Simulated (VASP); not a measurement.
# Cs (Fd-3m) in VASP: single point with PBE

Aim: the single point of Cs with PBE.

Everything below comes from runs of VASP 6.6.1. Logs are shortened: lines on timing, memory, paths and dates and some standing lists are left out, and cuts for length are marked.

### 1 The cell of the first run

The structure is cubic, space group Fd-3m (No. 227). Conventional cell: a = 11.543 Å, b = 11.543 Å, c = 11.543 Å, α = 90.00°, β = 90.00°, γ = 90.00°.

This isn't the form of Cs at room conditions, which is bcc.

### 2 Single point, PBE, collinear spin, zero start

The input, INCAR:

```
  ALGO = Normal
  EDIFF = 1E-6
  ENCUT = 520
  GGA = PE
  ISIF = 2
  ISMEAR = -4
  ISPIN = 2
  LASPH = T
  LCHARG = F
  LORBIT = 11
  LREAL = F
  LWAVE = F
  MAGMOM = 0 0
  NBANDS = 20
  NELM = 150
  PREC = Accurate
  SIGMA = 0.1
```

The input, KPOINTS:

```
k-points
0
Gamma
  11 11 11
```

The input, POSCAR:

```
Cs
1.0
    0.0000000000      5.7717042268      5.7717042268
    5.7717042268      0.0000000000      5.7717042268
    5.7717042268      5.7717042268      0.0000000000
Cs
2
Direct
    0.0000000000      0.0000000000      0.0000000000
    0.2500000000      0.2500000000      0.2500000000
```

Potentials or basis: VASP PAW PBE potentials, release 64 (Cs_sv).

On the command line:

```sh
> cat potpaw_PBE.64/Cs_sv/POTCAR > POTCAR
> mpirun -np 1 vasp_std > vasp.out
```

OUTCAR:

```text
EDIFF = 1E-6
   ENCUT = 520
   GGA = PE
   ISIF = 2
   ISMEAR = -4
   ISPIN = 2
   LASPH = T
   LORBIT = 11
   LREAL = F
   NELM = 150
   PREC = Accurate

 ion  position               nearest neighbor table
   1  0.000  0.000  0.000-
   2  0.250  0.250  0.250-

  LATTYP: Found a face centered cubic cell.
 ALAT       =    11.5434084536

  Lattice vectors:

 A1 = (   0.0000000000,   5.7717042268,   5.7717042268)
 A2 = (   5.7717042268,   0.0000000000,   5.7717042268)
 A3 = (   5.7717042268,   5.7717042268,   0.0000000000)

Analysis of symmetry for initial positions (statically):
=====================================================================
 Subroutine PRICEL returns:
 Original cell was already a primitive cell.

 Routine SETGRP: Setting up the symmetry group for a
 face centered cubic supercell.

 Subroutine GETGRP returns: Found 48 space group operations
 (whereof 24 operations were pure point group operations)
 out of a pool of 48 trial point group operations.

The static configuration has the point symmetry T_d .
 The point group associated with its full space group is O_h .

Analysis of symmetry for dynamics (positions and initial velocities):
=====================================================================
 Subroutine PRICEL returns:
 Original cell was already a primitive cell.

 Routine SETGRP: Setting up the symmetry group for a
 face centered cubic supercell.

 Subroutine GETGRP returns: Found 48 space group operations
 (whereof 24 operations were pure point group operations)
 out of a pool of 48 trial point group operations.

The dynamic configuration has the point symmetry T_d .
 The point group associated with its full space group is O_h .

Analysis of structural, dynamic, and magnetic symmetry:
=====================================================================
 Subroutine PRICEL returns:
 Original cell was already a primitive cell.

 Routine SETGRP: Setting up the symmetry group for a
 face centered cubic supercell.

 Subroutine GETGRP returns: Found 48 space group operations
 (whereof 24 operations were pure point group operations)
 out of a pool of 48 trial point group operations.

The overall configuration has the point symmetry T_d .
 The point group associated with its full space group is O_h .

 Subroutine INISYM returns: Found 48 space group operations
 (whereof 24 operations are pure point group operations),
 and found     1 'primitive' translations

----------------------------------------------------------------------------------------

                                     Primitive cell

[... 112 lines left out ...]
     AMIX_MAG =   1.60;   BMIX_MAG =  1.00
  volume/ion in A,a.u.               =     192.27      1297.50
  Fermi-wavevector in a.u.,A,eV,Ry     =   0.589999  1.114937  4.736179  0.348099
  Thomas-Fermi vector in A             =   1.637871
   LORBIT       =     11    0 simple, 1 ext, 2 COOP (PROOUT), +10 PAW based schemes
   GGA     = PE    functional components
   LHFCALC =     F    Hartree Fock is set to
   AEXX    =    0.0000 exact exchange contribution
   IVDW    =     0    specifies the selected vdW correction
   LEPSILON=     F    determine dielectric tensor
   LRPA    =     F    only Hartree local field effects (RPA)
 spin polarized calculation
 Fermi weights with tetrahedron method witout Bloechl corrections
  energy-cutoff  :      520.00
  volume of cell :      384.54
 maximum number of plane-waves:     10417
 NGX is ok and might be reduce to    64
   NGX = 31   NGY = 31   NGZ = 31

 number of electron      18.0000002 magnetization       0.0000000

 number of electron      18.0000002 magnetization      -0.0000000

 Free energy of the ion-electron system (eV)
  ---------------------------------------------------
  ext. energy  EPLUGINS =         0.00000000
  ---------------------------------------------------
  free energy    TOTEN  =        -1.19943036 eV

  energy without entropy =       -1.19943036  energy(sigma->0) =       -1.19943036

 E-fermi :  -0.4404     XC(G=0):  -4.1491

 val. band max:       -0.4570849221   @ k =  -0.4545   0.4545   0.0000
 cond. band min:      -0.4357950262   @ k =  -0.4545   0.4545   0.0000
 fundamental gap:      0.0212898959
 Fermi energy:        -0.4403830990

 spin component 1

 k-point     1 :       0.0000    0.0000    0.0000
  band No.  band energies     occupation
      1     -24.7734      1.00000
      2     -24.7600      1.00000
      3     -11.6088      1.00000
      4     -11.6088      1.00000
      5     -11.6088      1.00000
      6     -11.5246      1.00000
[... 541 lines left out ...]
     19       2.5733      0.00000
     20       3.0109      0.00000

 [... further k-points ...]

 spin component 2

 k-point     1 :       0.0000    0.0000    0.0000
  band No.  band energies     occupation
      1     -24.7734      1.00000
      2     -24.7600      1.00000
      3     -11.6088      1.00000
      4     -11.6088      1.00000
      5     -11.6088      1.00000
      6     -11.5246      1.00000
[... 541 lines left out ...]
     19       2.5733      0.00000
     20       3.0106      0.00000

 [... further k-points ...]
[... 5 lines left out ...]
  --------------------------------------------------------------------------------------
  -------------------------------------------------------------------------------------
  Total       -0.0247728     -0.0247728     -0.0247728      0.0000000      0.0000000      0.0000000
  in kB       -0.1032150     -0.1032150     -0.1032150      0.0000000      0.0000000      0.0000000
  external PRESSURE =      -0.1032150 kB  Pullay stress =       0.0000000 kB

 VOLUME and BASIS-vectors are now :
 -----------------------------------------------------------------------------
  energy-cutoff  :      520.00
  volume of cell :      384.54
      direct lattice vectors                 reciprocal lattice vectors
     0.000000000  5.771704227  5.771704227    -0.086629526  0.086629526  0.086629526
     5.771704227  0.000000000  5.771704227     0.086629526 -0.086629526  0.086629526
     5.771704227  5.771704227  0.000000000     0.086629526  0.086629526 -0.086629526

 POSITION                                       TOTAL-FORCE (eV/Angst)
 -----------------------------------------------------------------------------------
      0.00000      0.00000      0.00000        -0.000000     -0.000000     -0.000000
      2.88585      2.88585      2.88585         0.000000      0.000000      0.000000
 -----------------------------------------------------------------------------------
    total drift:                               -0.000000      0.000000     -0.000000

  FREE ENERGIE OF THE ION-ELECTRON SYSTEM (eV)
  ---------------------------------------------------
  free  energy   TOTEN  =        -1.1994303598 eV

  energy  without entropy=       -1.1994303598  energy(sigma->0) =       -1.19943036

 total charge

# of ion       s       p       d       tot
------------------------------------------
    1        1.860   4.674   0.004   6.538
    2        1.860   4.674   0.004   6.538
--------------------------------------------------
tot          3.720   9.348   0.008  13.076

 magnetization (x)

# of ion       s       p       d       tot
------------------------------------------
    1       -0.000   0.000   0.000   0.000
    2       -0.000   0.000   0.000   0.000
--------------------------------------------------
tot         -0.000   0.000   0.000   0.000
```

OSZICAR:

```text
N       E                     dE             d eps       ncg     rms          rms(c)
DAV:   1     0.136673608054E+03    0.13667E+03   -0.51048E+03  4480   0.613E+02
DAV:   2     0.213745157561E+02   -0.11530E+03   -0.11023E+03  6648   0.117E+02
DAV:   3    -0.541327171120E+00   -0.21916E+02   -0.21830E+02  5552   0.521E+01
DAV:   4    -0.119118623804E+01   -0.64986E+00   -0.64966E+00  5668   0.104E+01
DAV:   5    -0.119655017481E+01   -0.53639E-02   -0.53636E-02  6048   0.997E-01    0.131E-01
DAV:   6    -0.119762089899E+01   -0.10707E-02   -0.22558E-03  5772   0.176E-01    0.877E-02
DAV:   7    -0.119913928638E+01   -0.15184E-02   -0.32908E-03  5388   0.177E-01    0.347E-02
DAV:   8    -0.119940417885E+01   -0.26489E-03   -0.36793E-04  5768   0.523E-02    0.105E-02
DAV:   9    -0.119942449122E+01   -0.20312E-04   -0.37236E-05  5948   0.189E-02    0.442E-03
DAV:  10    -0.119942881807E+01   -0.43268E-05   -0.53869E-06  4396   0.477E-03    0.233E-03
DAV:  11    -0.119942984804E+01   -0.10300E-05   -0.23867E-06  4428   0.372E-03    0.147E-03
DAV:  12    -0.119943035975E+01   -0.51171E-06   -0.89588E-07  4372   0.206E-03
   1 F= -.11994304E+01 E0= -.11994304E+01  d E =0.000000E+00  mag=    -0.0000
```

Wall time 14 min (1 thread of Intel Xeon (Emerald Rapids), shared host); peak memory 1.1 GiB.

What came out:

| Quantity | Value |
| --- | --- |
| Free energy | -1.1994 eV |
| Pressure | 0.0 GPa |
| Net moment | 0.00 μB per cell |
| Valence electrons inside the program's atomic spheres | Cs 6.54 |

Levels at points of the mesh, in eV from the Fermi level:
Spin up:
| k point | band 6 | band 7 | band 8 | band 9 | band 10 | band 11 | band 12 | band 13 |
| --- | --- | --- | --- | --- | --- | --- | --- | --- |
| (0.00, 0.00, 0.00) | -11.08 | -11.08 | -11.08 | -1.27 | 1.34 | 1.34 | 1.34 | 1.35 |
Spin down:
| k point | band 6 | band 7 | band 8 | band 9 | band 10 | band 11 | band 12 | band 13 |
| --- | --- | --- | --- | --- | --- | --- | --- | --- |
| (0.00, 0.00, 0.00) | -11.08 | -11.08 | -11.08 | -1.27 | 1.34 | 1.34 | 1.34 | 1.35 |

Caveat: spin-orbit coupling is left out, which moves the levels of the heavy elements; tetrahedron occupations give inexact forces and stress in metals.
